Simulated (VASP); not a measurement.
# CoW3 (P4/mmm) in VASP: further runs

The runs below take CoW3 through single point, with PBEsol.

Program: VASP 6.6.1. These are calculated values, not measurements. Logs are shortened: lines on timing, memory, paths and dates and some standing lists are left out, and cuts for length are marked.

**1. The cell of the first run**

It takes space group P4/mmm (No. 123, tetragonal). Conventional cell: a = 4.331 Å, b = 4.331 Å, c = 3.062 Å, α = 90.00°, β = 90.00°, γ = 90.00°. Within 3.5 Å of Co (site symmetry 4/mmm) lie 12 W at 2.65 to 3.06 Å and 2 Co at 3.06 Å. Within 3.5 Å of W (site symmetry mmm) lie 4 Co at 2.65 Å and 10 W at 2.65 to 3.06 Å. Within 3.5 Å of W (site symmetry 4/mmm) lie 10 W at 2.65 to 3.06 Å and 4 Co at 3.06 Å.

**2. Single point, PBEsol**

INCAR

```
SYSTEM = CoW3
  PREC = Accurate
  ENCUT = 520
  EDIFF = 1E-7
  ISMEAR = 0
  SIGMA = 0.15
  LREAL = .False.
  LASPH = .True.
  NELM = 100
  ALGO = Fast
  ISIF = 2
  LWAVE = .False.
  LCHARG = .False.
  GGA = PS
  NBANDS = 34
```

KPOINTS

```
regular mesh
0
Gamma
  14 14 14
  0 0 0
```

POSCAR

```
CoW3
1.0
    4.3309515873      0.0000000000      0.0000000000
    0.0000000000      4.3309515873      0.0000000000
    0.0000000000      0.0000000000      3.0619827722
Co W
1 3
Direct
    0.0000000000      0.0000000000      0.0000000000
    0.0000000000      0.5000000000      0.5000000000
    0.5000000000      0.0000000000      0.5000000000
    0.5000000000      0.5000000000      0.0000000000
```

Potentials or basis: VASP PAW PBE potentials, release 64 (Co, W_sv).

The run is started by

```bash
$ cat potpaw_PBE.64/Co/POTCAR potpaw_PBE.64/W_sv/POTCAR > POTCAR
$ mpirun -np 1 vasp_std > vasp.out
```

OUTCAR:

```text
SYSTEM = CoW3
   PREC = Accurate
   ENCUT = 520
   EDIFF = 1E-7
   ISMEAR = 0
   LREAL = .False.
   LASPH = .True.
   NELM = 100
   ISIF = 2
   GGA = PS

 ion  position               nearest neighbor table
   1  0.000  0.000  0.000-   2 2.65   3 2.65   2 2.65   3 2.65   2 2.65   2 2.65   3 2.65   3 2.65
                             4 3.06   4 3.06   4 3.06   4 3.06
   2  0.000  0.500  0.500-   1 2.65   4 2.65   1 2.65   4 2.65   1 2.65   1 2.65   4 2.65   4 2.65
                             3 3.06   3 3.06   3 3.06   3 3.06
   3  0.500  0.000  0.500-   1 2.65   4 2.65   1 2.65   4 2.65   4 2.65   4 2.65   1 2.65   1 2.65
                             2 3.06   2 3.06   2 3.06   2 3.06
   4  0.500  0.500  0.000-   2 2.65   3 2.65   2 2.65   3 2.65   3 2.65   3 2.65   2 2.65   2 2.65
                             1 3.06   1 3.06   1 3.06   1 3.06

  LATTYP: Found a simple tetragonal cell.
 ALAT       =     4.3309515873
 C/A-ratio  =     0.7070000000

  Lattice vectors:

 A1 = (   4.3309515873,   0.0000000000,   0.0000000000)
 A2 = (   0.0000000000,   4.3309515873,   0.0000000000)
 A3 = (   0.0000000000,   0.0000000000,   3.0619827722)

Analysis of symmetry for initial positions (statically):
=====================================================================
 Subroutine PRICEL returns:
 Original cell was already a primitive cell.

 Routine SETGRP: Setting up the symmetry group for a
 simple tetragonal supercell.

 Subroutine GETGRP returns: Found 16 space group operations
 (whereof 16 operations were pure point group operations)
 out of a pool of 16 trial point group operations.

The static configuration has the point symmetry D_4h.

Analysis of symmetry for dynamics (positions and initial velocities):
=====================================================================
 Subroutine PRICEL returns:
 Original cell was already a primitive cell.

 Routine SETGRP: Setting up the symmetry group for a
 simple tetragonal supercell.

 Subroutine GETGRP returns: Found 16 space group operations
 (whereof 16 operations were pure point group operations)
 out of a pool of 16 trial point group operations.

The dynamic configuration has the point symmetry D_4h.

 Subroutine INISYM returns: Found 16 space group operations
 (whereof 16 operations are pure point group operations),
 and found     1 'primitive' translations

----------------------------------------------------------------------------------------

                                     Primitive cell

  volume of cell :      57.4340

  direct lattice vectors                    reciprocal lattice vectors
     4.330951587  0.000000000  0.000000000     0.230896139  0.000000000  0.000000000
     0.000000000  4.330951587  0.000000000     0.000000000  0.230896139  0.000000000
     0.000000000  0.000000000  3.061982772     0.000000000  0.000000000  0.326585770

  length of vectors
     4.330951587  4.330951587  3.061982772     0.230896139  0.230896139  0.326585770

  position of ions in fractional coordinates (direct lattice)
     0.000000000  0.000000000  0.000000000
     0.000000000  0.500000000  0.500000000
     0.500000000  0.000000000  0.500000000
     0.500000000  0.500000000  0.000000000

  ion indices of the primitive-cell ions
   primitive index   ion index
                 1           1
                 2           2
                 3           3
                 4           4

----------------------------------------------------------------------------------------

 KPOINTS: regular mesh

Automatic generation of k-mesh.
 Grid dimensions read from file:
 generate k-points for:   14   14   14

 Generating k-lattice:

  Cartesian coordinates                     Fractional coordinates (reciprocal lattice)
     0.016492581  0.000000000  0.000000000     0.071428571  0.000000000  0.000000000
     0.000000000  0.016492581  0.000000000     0.000000000  0.071428571  0.000000000
     0.000000000  0.000000000  0.023327555     0.000000000  0.000000000  0.071428571

  Length of vectors
     0.016492581  0.016492581  0.023327555

  Shift w.r.t. Gamma in fractional coordinates (k-lattice)
     0.000000000  0.000000000  0.000000000

 Subroutine IBZKPT returns following result:
 ===========================================

 Found    288 irreducible k-points:

 Following reciprocal coordinates:
            Coordinates               Weight
  0.000000  0.000000  0.000000      1.000000
  0.071429  0.000000  0.000000      4.000000
  0.142857  0.000000  0.000000      4.000000
  0.214286  0.000000  0.000000      4.000000
  0.285714  0.000000  0.000000      4.000000
  0.357143  0.000000  0.000000      4.000000
[... 16 lines left out ...]
  0.285714  0.214286  0.000000      8.000000
  0.357143  0.214286  0.000000      8.000000
 [... further k-points ...]
   k-points           NKPTS =    288   k-points in BZ     NKDIM =    288   number of bands    NBANDS=     34
   number of dos      NEDOS =    301   number of ions     NIONS =      4
   total plane-waves  NPLWV =  24576
   dimension x,y,z NGX =    32 NGY =   32 NGZ =   24
   dimension x,y,z NGXF=    64 NGYF=   64 NGZF=   48
   ions per type =               1   3
   NGX,Y,Z   is equivalent  to a cutoff of  12.28, 12.28, 13.03 a.u.
   NGXF,Y,Z  is equivalent  to a cutoff of  24.57, 24.57, 26.06 a.u.
 SYSTEM =  CoW3
   PREC   = accura    normal or accurate (medium, high low for compatibility)
   ISTART =      0    job   : 0-new  1-cont  2-samecut
   ICHARG =      2    charge: 1-file 2-atom 10-const
   ISPIN  =      1    spin polarized calculation?
   LNONCOLLINEAR =      F non collinear calculations
   LSORBIT =      F    spin-orbit coupling
   LASPH  =      T    aspherical Exc in radial PAW
   ENCUT  =  520.0 eV  38.22 Ry    6.18 a.u.   8.05  8.05  5.69*2*pi/ulx,y,z
   NELM   =    100;   NELMIN=  2; NELMDL= -5     # of ELM steps
   EDIFF  = 0.1E-06   stopping-criterion for ELM
   LREAL  =      F    real-space projection
   EDIFFG = 0.1E-05   stopping-criterion for IOM
   NSW    =      0    number of steps for IOM
   IBRION =     -1    ionic relax: 0-MD 1-quasi-New 2-CG
   NFREE  =      0    steps in history (QN), initial steepest desc. (CG)
   ISIF   =      2    stress and relaxation
   ISYM   =      2    0-nonsym 1-usesym 2-fastsym
   POTIM  = 0.5000    time-step for ionic-motion
   TEBEG  =    0.0;   TEEND  =   0.0 temperature during run
   PSTRESS=    0.0 pullay stress
   NELECT =      51.0000    total number of electrons
   NUPDOWN=      -1.0000    fix difference up-down
   EMIN   =  10.00;   EMAX   =-10.00  energy-range for DOS
   EFERMI =   0.00;   METHOD = LEGACY
   ISMEAR =     0;   SIGMA  =   0.15  broadening in eV -4-tet -1-fermi 0-gaus
   EFERMI_NEDOS =   21; number of points for ismear=-14 and -15
   IALGO  =     68    algorithm
   IMIX   =      4    mixing-type and parameters
     AMIX     =   0.40;   BMIX     =  1.00
     AMIX_MAG =   1.60;   BMIX_MAG =  1.00
  volume/ion in A,a.u.               =      14.36        96.90
  Fermi-wavevector in a.u.,A,eV,Ry     =   1.573530  2.973541 33.687989  2.475997
  Thomas-Fermi vector in A             =   2.674801
   LORBIT       =      0    0 simple, 1 ext, 2 COOP (PROOUT), +10 PAW based schemes
   GGA     = PS    functional components
   LHFCALC =     F    Hartree Fock is set to
   AEXX    =    0.0000 exact exchange contribution
   IVDW    =     0    specifies the selected vdW correction
   LEPSILON=     F    determine dielectric tensor
   LRPA    =     F    only Hartree local field effects (RPA)
 non-spin polarized calculation
 RMM-DIIS sequential band-by-band and
 Gauss-broadening in eV      SIGMA  =   0.15
  energy-cutoff  :      520.00
  volume of cell :       57.43
 maximum number of plane-waves:      1608
   NGX = 17   NGY = 17   NGZ = 11

 number of electron      51.0000005 magnetization

 Free energy of the ion-electron system (eV)
  ---------------------------------------------------
  ext. energy  EPLUGINS =         0.00000000
  ---------------------------------------------------
  free energy    TOTEN  =       -48.19196412 eV

  energy without entropy =      -48.12770951  energy(sigma->0) =      -48.15983682

 E-fermi :  11.2552     XC(G=0): -13.8120

 val. band max:       11.2533991182   @ k =   0.2143   0.0000   0.0000
 cond. band min:      11.2551772098   @ k =   0.3571   0.1429   0.4286
 fundamental gap:      0.0017780916
 Fermi energy:        11.2551525525

 k-point     1 :       0.0000    0.0000    0.0000
  band No.  band energies     occupation
      1     -62.8414      2.00000
      2     -62.7637      2.00000
      3     -62.4775      2.00000
      4     -27.7301      2.00000
      5     -27.7301      2.00000
      6     -27.2025      2.00000
[... 26 lines left out ...]
     33      15.5912      0.00000
     34      17.8770      0.00000

 k-point     2 :       0.0714    0.0000    0.0000
  band No.  band energies     occupation
      1     -62.8401      2.00000
      2     -62.7640      2.00000
      3     -62.4785      2.00000
      4     -27.7278      2.00000
      5     -27.7132      2.00000
      6     -27.1972      2.00000
[... 26 lines left out ...]
     33      15.4738      0.00000
     34      17.5356      0.00000

 k-point     3 :       0.1429    0.0000    0.0000
  band No.  band energies     occupation
      1     -62.8361      2.00000
      2     -62.7651      2.00000
      3     -62.4815      2.00000
      4     -27.7214      2.00000
      5     -27.6632      2.00000
      6     -27.1820      2.00000
[... 26 lines left out ...]
     33      15.4247      0.00000
     34      16.7848      0.00000
[... 704 lines left out ...]
 k-point    23 :       0.2857    0.2143    0.0000
  band No.  band energies     occupation
      1     -62.8120      2.00000
      2     -62.7710      2.00000
      3     -62.5004      2.00000
      4     -27.5748      2.00000
      5     -27.4383      2.00000
      6     -27.0818      2.00000
[... 26 lines left out ...]
     33      14.7875      0.00000
     34      15.9581      0.00000

 k-point    24 :       0.3571    0.2143    0.0000
  band No.  band energies     occupation
      1     -62.8046      2.00000
      2     -62.7736      2.00000
      3     -62.5054      2.00000
      4     -27.5589      2.00000
      5     -27.3189      2.00000
      6     -27.1000      2.00000
[... 26 lines left out ...]
     33      14.5245      0.00000
     34      15.9301      0.00000

 [... further k-points ...]

------------------------ aborting loop because EDIFF is reached ----------------------------------------

  FORCE on cell =-STRESS in cart. coord.  units (eV):
  Direction    XX          YY          ZZ          XY          YZ          ZX
  --------------------------------------------------------------------------------------
  -------------------------------------------------------------------------------------
  Total        0.1571267      0.1571267      2.2259762      0.0000000      0.0000000      0.0000000
  in kB        4.3831981      4.3831981     62.0957257      0.0000000      0.0000000      0.0000000
  external PRESSURE =      23.6207073 kB  Pullay stress =       0.0000000 kB

 VOLUME and BASIS-vectors are now :
 -----------------------------------------------------------------------------
  energy-cutoff  :      520.00
  volume of cell :       57.43
      direct lattice vectors                 reciprocal lattice vectors
     4.330951587  0.000000000  0.000000000     0.230896139  0.000000000  0.000000000
     0.000000000  4.330951587  0.000000000     0.000000000  0.230896139  0.000000000
     0.000000000  0.000000000  3.061982772     0.000000000  0.000000000  0.326585770

 POSITION                                       TOTAL-FORCE (eV/Angst)
 -----------------------------------------------------------------------------------
      0.00000      0.00000      0.00000         0.000000      0.000000      0.000000
      0.00000      2.16548      1.53099         0.000000      0.000000      0.000000
      2.16548      0.00000      1.53099         0.000000      0.000000      0.000000
      2.16548      2.16548      0.00000         0.000000      0.000000      0.000000
 -----------------------------------------------------------------------------------
    total drift:                                0.000000     -0.000000     -0.000000

  FREE ENERGIE OF THE ION-ELECTRON SYSTEM (eV)
  ---------------------------------------------------
  free  energy   TOTEN  =       -48.1919641182 eV

  energy  without entropy=      -48.1277095136  energy(sigma->0) =      -48.15983682
```

Wall time 23 min (1 thread of Intel Xeon 8259CL, shared host); peak memory 0.51 GiB.

What came out:

- Free energy: -48.1920 eV
- Pressure: 2.4 GPa
- Band gap on the k mesh: zero (an odd number of electrons rules out a gap without spin polarisation)

Caveat: the stress differs along the axes, from 0 to 6 GPa; the PAW data sets were made with another functional, which shifts forces and pressure a little; spin-orbit coupling is left out, which moves the levels of the heavy elements; the run has no spin polarisation. Spin polarisation is off, so any magnetic state and its effect on volume and gap are missing.

[end of part 1 of 2]
